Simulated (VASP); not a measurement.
# LiTaO3 (R3c) in VASP: further runs

Aim: see how the results for LiTaO3 move with the level of theory and the settings. Levels: PBE, RPBE. Tasks: single point.

Everything below comes from runs of VASP 6.6.1. Logs are shortened: lines on timing, memory, paths and dates and some standing lists are left out, and cuts for length are marked.

**1. The cell of the first run**

The structure is trigonal, space group R3c (No. 161). The conventional cell has a = 5.191 Å, b = 5.191 Å, c = 13.920 Å, α = 90.00°, β = 90.00°, γ = 120.00°. Li (site symmetry 3) has 6 O at 2.07 to 2.31 Å within 2.7 Å. Within 2.5 Å of Ta (site symmetry 3) lie 6 O at 1.92 to 2.09 Å. O (site symmetry 1) has 2 Ta at 1.92 to 2.09 Å and 2 Li at 2.07 to 2.31 Å within 2.5 Å.

**2. Single point, PBE**

INCAR reads:

```
SYSTEM = LiTaO3
PREC = Accurate
ENCUT = 750
EDIFF = 1E-6
ISMEAR = 0
SIGMA = 0.02
LREAL = .False.
LASPH = .True.
NELM = 120
ALGO = Normal
ISIF = 2
LWAVE = .False.
LCHARG = .True.
GGA = PE
LELF = .True.
LVHAR = .True.
NBANDS = 43
GGA_COMPAT = .False.
```

KPOINTS reads:

```
regular mesh
0
Gamma
  6 6 6
  0 0 0
```

POSCAR reads:

```
LiTaO3
1.0
    2.5953781628      1.4984422809      4.6400754811
   -2.5953781628      1.4984422809      4.6400754811
    0.0000000000     -2.9968845619      4.6400754811
Li Ta O
2 2 6
Direct
    0.7127351486      0.7127351486      0.7127351486
    0.2127351486      0.2127351486      0.2127351486
    0.9947223960      0.9947223960      0.9947223960
    0.4947223960      0.4947223960      0.4947223960
    0.6323772306      0.8762783046      0.2682869002
    0.8762783046      0.2682869002      0.6323772306
    0.2682869002      0.6323772306      0.8762783046
    0.1323772306      0.7682869002      0.3762783046
    0.3762783046      0.1323772306      0.7682869002
    0.7682869002      0.3762783046      0.1323772306
```

Potentials or basis: VASP PAW PBE potentials, release 64 (Li_sv, Ta_pv, O).

Launch:

```
$ cat potpaw_PBE.64/Li_sv/POTCAR potpaw_PBE.64/Ta_pv/POTCAR potpaw_PBE.64/O/POTCAR > POTCAR
$ mpirun -np 1 vasp_std > vasp.out
```

OUTCAR:

```text
SYSTEM = LiTaO3
   PREC = Accurate
   ENCUT = 750
   EDIFF = 1E-6
   ISMEAR = 0
   LREAL = .False.
   LASPH = .True.
   NELM = 120
   ISIF = 2
   GGA = PE

 ion  position               nearest neighbor table
   1  0.713  0.713  0.713-   8 2.07  10 2.07   9 2.07   4 3.03   3 3.08   3 3.08   3 3.08
   2  0.213  0.213  0.213-   7 2.07   6 2.07   5 2.07   3 3.03   4 3.08   4 3.08   4 3.08
   3  0.995  0.995  0.995-   5 1.92   6 1.92   7 1.92   9 2.09  10 2.09   8 2.09   2 3.03   1 3.08
                             1 3.08   1 3.08
   4  0.495  0.495  0.495-   9 1.92  10 1.92   8 1.92   5 2.09   6 2.09   7 2.09   1 3.03   2 3.08
                             2 3.08   2 3.08
   5  0.632  0.876  0.268-   3 1.92   2 2.07   4 2.09
   6  0.876  0.268  0.632-   3 1.92   2 2.07   4 2.09
   7  0.268  0.632  0.876-   3 1.92   2 2.07   4 2.09
   8  0.132  0.768  0.376-   4 1.92   1 2.07   3 2.09
   9  0.376  0.132  0.768-   4 1.92   1 2.07   3 2.09
  10  0.768  0.376  0.132-   4 1.92   1 2.07   3 2.09

  LATTYP: Found a trigonal (rhomboedric) cell.
 ALAT       =     5.5237322118
 COS(alpha) =     0.5584640639

  Lattice vectors:

 A1 = (   2.5953781628,   1.4984422809,   4.6400754811)
 A2 = (  -2.5953781628,   1.4984422809,   4.6400754811)
 A3 = (   0.0000000000,  -2.9968845619,   4.6400754811)

Analysis of symmetry for initial positions (statically):
=====================================================================
 Subroutine PRICEL returns:
 Original cell was already a primitive cell.

 Routine SETGRP: Setting up the symmetry group for a
 trigonal (rhombohedral) supercell.

 Subroutine GETGRP returns: Found  6 space group operations
 (whereof  3 operations were pure point group operations)
 out of a pool of 12 trial point group operations.

The static configuration has the point symmetry C_3 .
 The point group associated with its full space group is C_3v.

Analysis of symmetry for dynamics (positions and initial velocities):
=====================================================================
 Subroutine PRICEL returns:
 Original cell was already a primitive cell.

 Routine SETGRP: Setting up the symmetry group for a
 trigonal (rhombohedral) supercell.

 Subroutine GETGRP returns: Found  6 space group operations
 (whereof  3 operations were pure point group operations)
 out of a pool of 12 trial point group operations.

The dynamic configuration has the point symmetry C_3 .
 The point group associated with its full space group is C_3v.
[... 123 lines left out ...]
   POTIM  = 0.5000    time-step for ionic-motion
   TEBEG  =    0.0;   TEEND  =   0.0 temperature during run
   PSTRESS=    0.0 pullay stress
   NELECT =      64.0000    total number of electrons
   NUPDOWN=      -1.0000    fix difference up-down
   EMIN   =  10.00;   EMAX   =-10.00  energy-range for DOS
   EFERMI =   0.00;   METHOD = LEGACY
   ISMEAR =     0;   SIGMA  =   0.02  broadening in eV -4-tet -1-fermi 0-gaus
   EFERMI_NEDOS =   21; number of points for ismear=-14 and -15
   IALGO  =     38    algorithm
   IMIX   =      4    mixing-type and parameters
     AMIX     =   0.40;   BMIX     =  1.00
     AMIX_MAG =   1.60;   BMIX_MAG =  1.00
  volume/ion in A,a.u.               =      10.83        73.07
  Fermi-wavevector in a.u.,A,eV,Ry     =   1.373923  2.596339 25.683246  1.887665
  Thomas-Fermi vector in A             =   2.499396
   LORBIT       =      0    0 simple, 1 ext, 2 COOP (PROOUT), +10 PAW based schemes
   GGA     = PE    functional components
   LHFCALC =     F    Hartree Fock is set to
   AEXX    =    0.0000 exact exchange contribution
   IVDW    =     0    specifies the selected vdW correction
   LEPSILON=     F    determine dielectric tensor
   LRPA    =     F    only Hartree local field effects (RPA)
 non-spin polarized calculation
 Gauss-broadening in eV      SIGMA  =   0.02
  energy-cutoff  :      750.00
  volume of cell :      108.27
 maximum number of plane-waves:      5079
 NGX is ok and might be reduce to    50
   NGX = 25   NGY = 25   NGZ = 25

 number of electron      64.0000005 magnetization

 Free energy of the ion-electron system (eV)
  ---------------------------------------------------
  ext. energy  EPLUGINS =         0.00000000
  ---------------------------------------------------
  free energy    TOTEN  =       -84.42276722 eV

  energy without entropy =      -84.42276722  energy(sigma->0) =      -84.42276722

 E-fermi :   1.7268     XC(G=0): -10.7387

 val. band max:        1.5899724951   @ k =   0.1667   0.1667   0.1667
 cond. band min:       5.3544148580   @ k =   0.0000   0.0000   0.0000
 fundamental gap:      3.7644423629
 Fermi energy:         1.7267843956

 k-point     1 :       0.0000    0.0000    0.0000
  band No.  band energies     occupation
      1     -41.1442      2.00000
      2     -41.1418      2.00000
      3     -32.1581      2.00000
      4     -32.1581      2.00000
      5     -32.1286      2.00000
      6     -32.0562      2.00000
[... 1093 lines left out ...]
     42      11.5838      0.00000
     43      12.1604      0.00000

 [... further k-points ...]

------------------------ aborting loop because EDIFF is reached ----------------------------------------

  FORCE on cell =-STRESS in cart. coord.  units (eV):
  Direction    XX          YY          ZZ          XY          YZ          ZX
  --------------------------------------------------------------------------------------
  -------------------------------------------------------------------------------------
  Total        0.3252184      0.3252184      0.2788116      0.0000000     -0.0000000      0.0000000
  in kB        4.8124775      4.8124775      4.1257649      0.0000000     -0.0000000      0.0000000
  external PRESSURE =       4.5835733 kB  Pullay stress =       0.0000000 kB

 VOLUME and BASIS-vectors are now :
 -----------------------------------------------------------------------------
  energy-cutoff  :      750.00
  volume of cell :      108.27
      direct lattice vectors                 reciprocal lattice vectors
     2.595378163  1.498442281  4.640075481     0.192650153  0.111226618  0.071837912
    -2.595378163  1.498442281  4.640075481    -0.192650153  0.111226618  0.071837912
     0.000000000 -2.996884562  4.640075481     0.000000000 -0.222453235  0.071837912

 POSITION                                       TOTAL-FORCE (eV/Angst)
 -----------------------------------------------------------------------------------
      0.00000     -0.00000      9.92143         0.000000      0.000000     -0.001395
      0.00000     -0.00000      2.96132         0.000000      0.000000     -0.001395
      0.00000     -0.00000     13.84676         0.000000     -0.000000      0.085866
      0.00000     -0.00000      6.88665         0.000000     -0.000000      0.085866
     -0.63302      1.45661      8.24515        -0.036810     -0.045782     -0.028157
      1.57797     -0.18010      8.24515        -0.021244      0.054769     -0.028157
     -0.94495     -1.27651      8.24515         0.058054     -0.008987     -0.028157
     -1.65043      0.22193      5.92511        -0.058054     -0.008987     -0.028157
      0.63302     -1.54028      5.92511         0.036810     -0.045782     -0.028157
      1.01741      1.31835      5.92511         0.021244      0.054769     -0.028157
 -----------------------------------------------------------------------------------
    total drift:                                0.000000      0.000000     -0.000094

  FREE ENERGIE OF THE ION-ELECTRON SYSTEM (eV)
  ---------------------------------------------------
  free  energy   TOTEN  =       -84.4227672156 eV

  energy  without entropy=      -84.4227672156  energy(sigma->0) =      -84.42276722
```

OSZICAR:

```text
N       E                     dE             d eps       ncg     rms          rms(c)
DAV:   1     0.683047424672E+03    0.68305E+03   -0.42011E+04  2752   0.204E+03
DAV:   2    -0.416791564721E+02   -0.72473E+03   -0.69023E+03  3291   0.508E+02
DAV:   3    -0.973171368690E+02   -0.55638E+02   -0.55204E+02  3550   0.134E+02
DAV:   4    -0.101108631661E+03   -0.37915E+01   -0.37806E+01  5072   0.227E+01
DAV:   5    -0.101274145502E+03   -0.16551E+00   -0.16546E+00  3525   0.417E+00    0.480E+01
DAV:   6    -0.846579260962E+02    0.16616E+02   -0.69322E+01  3213   0.471E+01    0.171E+01
DAV:   7    -0.845293902315E+02    0.12854E+00   -0.42851E+00  3328   0.106E+01    0.123E+01
DAV:   8    -0.844684381890E+02    0.60952E-01   -0.98071E-01  3386   0.653E+00    0.437E+00
DAV:   9    -0.844237518411E+02    0.44686E-01   -0.10812E-01  3236   0.214E+00    0.585E-01
DAV:  10    -0.844227777414E+02    0.97410E-03   -0.36838E-02  3944   0.968E-01    0.148E-01
DAV:  11    -0.844226586326E+02    0.11911E-03   -0.33714E-03  3304   0.296E-01    0.678E-02
DAV:  12    -0.844227983254E+02   -0.13969E-03   -0.53729E-04  3698   0.150E-01    0.659E-02
DAV:  13    -0.844227658502E+02    0.32475E-04   -0.11313E-04  3295   0.736E-02    0.629E-03
DAV:  14    -0.844227677454E+02   -0.18952E-05   -0.73153E-06  3485   0.168E-02    0.130E-02
DAV:  15    -0.844227672156E+02    0.52982E-06   -0.16747E-06  2546   0.974E-03
   1 F= -.84422767E+02 E0= -.84422767E+02  d E =-.994946E-24
```

stdout:

```text
POSCAR found type information on POSCAR LiTaO
 POSCAR found :  3 types and      10 ions
 scaLAPACK will be used
 LDA part: xc-table for (Slater+PW92), standard interpolation
 POSCAR, INCAR and KPOINTS ok, starting setup
 FFT: planning ... GRIDC
 FFT: planning ... GRID_SOFT
 FFT: planning ... GRID
 WAVECAR not read
 entering main loop
```

It took 9.5 min on 1 thread of Oxide Virtual Turin-like, shared host; peak memory 0.44 GiB.

What came out:

```yaml
Free_energy: -84.4228 eV
Pressure: 0.5 GPa
Largest_force: 0.086 eV/Å
Band_gap_on_the_k_mesh: 3.76 eV (least direct gap 3.78 eV)
```

Forces on the atoms (eV/Å):
```
Li   0.000  0.000 -0.001
Li   0.000  0.000 -0.001
Ta   0.000  0.000  0.086
Ta   0.000  0.000  0.086
O   -0.037 -0.046 -0.028
O   -0.021  0.055 -0.028
O    0.058 -0.009 -0.028
O   -0.058 -0.009 -0.028
O    0.037 -0.046 -0.028
O    0.021  0.055 -0.028
```

Levels at points of the mesh, in eV from the valence-band top:
```
           k point  band 28  band 29  band 30  band 31  band 32  band 33  band 34  band 35  band 36  band 37
(0.00, 0.00, 0.00)    -0.48    -0.48    -0.39    -0.02    -0.02     3.76     3.76     4.11     5.74     5.74
(0.50, 0.00, 0.00)    -0.39    -0.34    -0.34    -0.25    -0.25     4.54     4.54     5.19     5.19     5.40
(0.50, 0.50, 0.00)    -1.02    -0.91    -0.58    -0.44    -0.24     3.82     4.46     5.03     5.11     5.82
(0.50, 0.50, 0.50)    -0.69    -0.29    -0.29    -0.29    -0.29     5.10     5.10     5.37     5.37     5.37
```

Caveat: spin-orbit coupling is left out, which moves the levels of the heavy elements. A hybrid or GW would open this gap; PBE tends to underestimate it.

(Continued in part 2 of 3.)
